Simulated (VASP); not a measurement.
Wanted: the native input for a VASP 6.6.1 run.

| Property | Result |
| --- | --- |
| Task | relaxation of cell and atoms |
| Functional | PBE |
| Potentials or basis | VASP PAW PBE potentials, release 64 (Ti_sv, C) |
| Cutoff | 600 eV |
| k mesh | 11 × 11 × 11 |
| Occupations | fermi-dirac, width 0.1 eV |
| Spin | no spin polarisation |
| Target pressure | 10 GPa |
| Dipole correction | no |
| Further INCAR settings | ALGO = Normal; EDIFF = 1e-07; IBRION = 2; EDIFFG = -0.02; NSW = 100; ISIF = 3 |

The structure of TiC lies in POSCAR:

```
TiC
1.0
    0.0000000000      2.1593000000      2.1593000000
    2.1593000000      0.0000000000      2.1593000000
    2.1593000000      2.1593000000      0.0000000000
Ti C
1 1
Direct
    0.0000000000      0.0000000000      0.0000000000
    0.5000000000      0.5000000000      0.5000000000
```

The input as run:

INCAR

```
SYSTEM = TiC
  PREC = Accurate
  ENCUT = 600
  EDIFF = 1E-7
  ISMEAR = -1
  SIGMA = 0.1
  LREAL = .FALSE.
  LASPH = .TRUE.
  NELM = 120
  ALGO = Normal
  ISIF = 3
  LWAVE = .FALSE.
  LCHARG = .FALSE.
  GGA = PE
  IBRION = 2
  NSW = 100
  EDIFFG = -0.02
  PSTRESS = 100.0
  GGA_COMPAT = .FALSE.
  NELMIN = 4
```

KPOINTS

```
Automatic mesh
0
G
  11 11 11
  0 0 0
```

Potentials or basis: VASP PAW PBE potentials, release 64 (Ti_sv, C).

Launch:

```console
$ cat potpaw_PBE.64/Ti_sv/POTCAR potpaw_PBE.64/C/POTCAR > POTCAR
$ mpirun -np 1 vasp_std > vasp.out
```

It gave:

```
Relaxed volume                                             : 9.81 Å³/atom
Relaxed cell                                               : a = 3.027 Å, b = 3.027 Å, c = 3.027 Å, α = 60.00°, β = 60.00°, γ = 60.00°
Space group after relaxing (to 0.1 Å)                      : Fm-3m (No. 225)
Energy change on relaxing (the run minimises the enthalpy) : +10.2 meV/atom
Ionic steps                                                : 3
Pressure after relaxing                                    : 9.9 GPa
Band gap on the k mesh                                     : zero (bands 8 and 9 overlap by 1.12 eV)
```

Caveat: the cell is relaxed towards a set pressure, so the run minimises the enthalpy, not the energy.

It took 43 s on 1 thread of Intel Xeon 8481C, with other jobs on the host, peak memory 0.16 GiB.
